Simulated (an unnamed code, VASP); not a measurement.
**One calculation of SiRu, two programs**

File INCAR:

```
SYSTEM = SiRu
PREC = Accurate
ENCUT = 500
EDIFF = 1E-6
ISMEAR = -1
SIGMA = 0.05
LREAL = .False.
LASPH = .True.
NELM = 120
ALGO = Normal
ISIF = 2
LWAVE = .False.
LCHARG = .False.
NBANDS = 16
GGA_COMPAT = .False.
```

The input KPOINTS:

```
regular mesh
0
Gamma
  9 9 9
  0 0 0
```

The input POSCAR:

```
SiRu
1.0
    2.9733174935      0.0000000000      0.0000000000
    0.0000000000      2.9733174935      0.0000000000
    0.0000000000      0.0000000000      2.9733174935
Ru Si
1 1
Direct
    0.0000000000      0.0000000000      0.0000000000
    0.5000000000      0.5000000000      0.5000000000
```

Contents of input.yaml:

```yaml
crystal:
  lattice:
    - [2.9733174935, 0.0, 0.0]
    - [0.0, 2.9733174935, 0.0]
    - [0.0, 0.0, 2.9733174935]
  atoms:
    - { symbol: Ru, position: [0.0, 0.0, 0.0] }
    - { symbol: Si, position: [0.5, 0.5, 0.5] }
kpoints:
  mp_grid: { grid: [9, 9, 9] }
scf:
  occupations: { method: fermi_dirac, width: 0.05 }
hamiltonian:
  xc: lda
  pseudopotentials: { kind: all_electron, lapw: { basis_error: 0.001 } }
output:
  forces: true
  stress: true
  eigenvalues: true
```

Change from the starting cell: volume scaled by 1.06.

Alike in both runs: task single point; functional LDA; k mesh 9 × 9 × 9; occupations fermi-dirac, width 0.05 eV; no spin polarisation.

|  | VASP | unnamed code |
| --- | --- | --- |
| version | VASP 6.6.1 | unnamed code |
| potentials or method | VASP PAW LDA potentials, release 64 (Ru_pv, Si), cutoff 500 eV | all-electron LAPW, scalar-relativistic |

```csv
,VASP,unnamed code,unnamed code less VASP
gap on the k mesh at the Fermi level (eV),none,none,-
pressure (GPa),-19.0,-19.5,-0.49
```

LDA's correlation is that of Perdew and Zunger in VASP and of Perdew and Wang (1992) in the unnamed code. A gap of «none» marks a metal or a gap that the smearing closes. The unnamed code ran all-electron here, and VASP with PAW potentials.

Time and hardware:

- unnamed code: 10 s of wall time on 1 thread of an Arm Neoverse N1, started by `dft run input.yaml --threads 1 --pin off --max-ram 3072MiB --backend cpu --events-out ev --progress --plain --runs-dir out`.

Each time is that of a single run on a shared host, so it is rough. A run may also have computed things that aren't shown. The unnamed code was a development build. These times show the scale of the cost.
